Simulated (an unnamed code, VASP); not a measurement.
Pt: VASP beside the unnamed code

File INCAR:

```
  PREC = Accurate
  ENCUT = 520
  EDIFF = 1E-7
  ISMEAR = 0
  SIGMA = 0.15
  LREAL = False
  LASPH = True
  NELM = 100
  ALGO = Fast
  ISIF = 2
  LWAVE = False
  LCHARG = False
  GGA = PS
  NBANDS = 17
```

KPOINTS

```
regular mesh
0
Gamma
  18 18 10
```

POSCAR

```
Pt
1.0
    2.8524000000      0.0000000000      0.0000000000
   -1.4262000000      2.4702508617      0.0000000000
    0.0000000000      0.0000000000      4.9423000000
Pt
2
Direct
    0.6666666667      0.3333333333      0.7500000000
    0.3333333333      0.6666666667      0.2500000000
```

Input for the unnamed code:

```yaml
crystal:
  lattice:
    - [2.8524, 0.0, 0.0]
    - [-1.4262, 2.4702508617, 0.0]
    - [0.0, 0.0, 4.9423]
  atoms:
    - { symbol: Pt, position: [0.6666666667, 0.3333333333, 0.75] }
    - { symbol: Pt, position: [0.3333333333, 0.6666666667, 0.25] }
basis:
  ecutwfc: 420
kpoints:
  mp_grid: { grid: [18, 18, 10] }
hamiltonian:
  xc: pbesol
scf:
  occupations: { method: gaussian, width: 0.15 }
output:
  forces: true
  stress: true
  eigenvalues: true
```

Alike in both runs: task single point; functional PBEsol; k mesh 18 × 18 × 10; occupations gaussian, width 0.15 eV; no spin polarisation.

```csv
,VASP,unnamed code
version,VASP 6.6.1,unnamed code
potentials or method,"VASP PAW PBE potentials, release 64 (Pt)","scalar-relativistic, plane waves, PAW"
plane-wave cutoff (eV),520,420
valence electrons in the cell,20,36
```

```csv
,VASP,unnamed code,unnamed code less VASP
gap on the k mesh at the Fermi level (eV),none,none,-
pressure (GPa),-27.2,-26.9,+0.27
"traceless stress, the component that is largest in VASP (GPa)",1.69,1.80,+0.115
```

VASP's potentials were made for PBE, not for PBEsol. A gap of «none» marks a metal or a gap that the smearing closes. VASP's potentials hold 20 valence electrons a cell and the unnamed code's 36, so a difference there can come from the potentials and not from the codes.

Spin-orbit coupling is off throughout.

Time and hardware:

|  | VASP | unnamed code |
| --- | --- | --- |
| wall time | not given | 12 s |
| run on | 1 core | 1 thread |
| processor | Intel Xeon 8259CL | Arm Neoverse N1 |
| launch command | `mpirun -np 1 vasp_std > vasp.out` | `dft run input.yaml --threads 1 --pin off --max-ram 2048MiB --backend cpu --events-out ev --progress --plain --runs-dir out` |

Each run was timed once on a shared host, so it is rough. A run may also have computed things that aren't shown. The unnamed code was a development build. These times show the scale of the cost.
